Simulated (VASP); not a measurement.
## SrO: single point with LDA

Crystal: SrO.

```xyz
2
Lattice="0.0000 2.5323 2.5323 2.5323 0.0000 2.5323 2.5323 2.5323 0.0000" Properties=species:S:1:pos:R:3 pbc="T T T"
Sr    0.0000    0.0000    0.0000
O     2.5323    2.5323    2.5323
```

```yaml
Program: VASP 6.6.1
Task: single point
Functional: LDA
Potentials_or_basis: VASP PAW LDA potentials, release 64 (Sr_sv, O)
Cutoff: 600 eV
k_mesh: 6 × 6 × 6
Occupations: gaussian, width 0.02 eV
Spin: no spin polarisation
Dipole_correction: no
Further_INCAR_settings: ALGO = Normal; EDIFF = 1e-06; NBANDS = 15
```

```
Pressure               : 0.7 GPa
Band gap on the k mesh : 3.06 eV (least direct gap 3.11 eV)
```

Levels at points of the mesh, in eV from the valence-band top:
```
           k point  band 6  band 7  band 8  band 9  band 10  band 11
(0.00, 0.00, 0.00)    0.00    0.00    0.00    4.13     6.20     6.20
(0.50, 0.00, 0.00)   -2.33   -1.25   -1.25    6.64     8.63     9.07
(0.50, 0.50, 0.00)   -0.34   -0.05   -0.05    3.06     8.11    10.49
```

Run time: 15 s on 1 thread of Intel Xeon 8481C, on a shared host, peak memory 0.15 GiB.

A k mesh can miss the band edges.
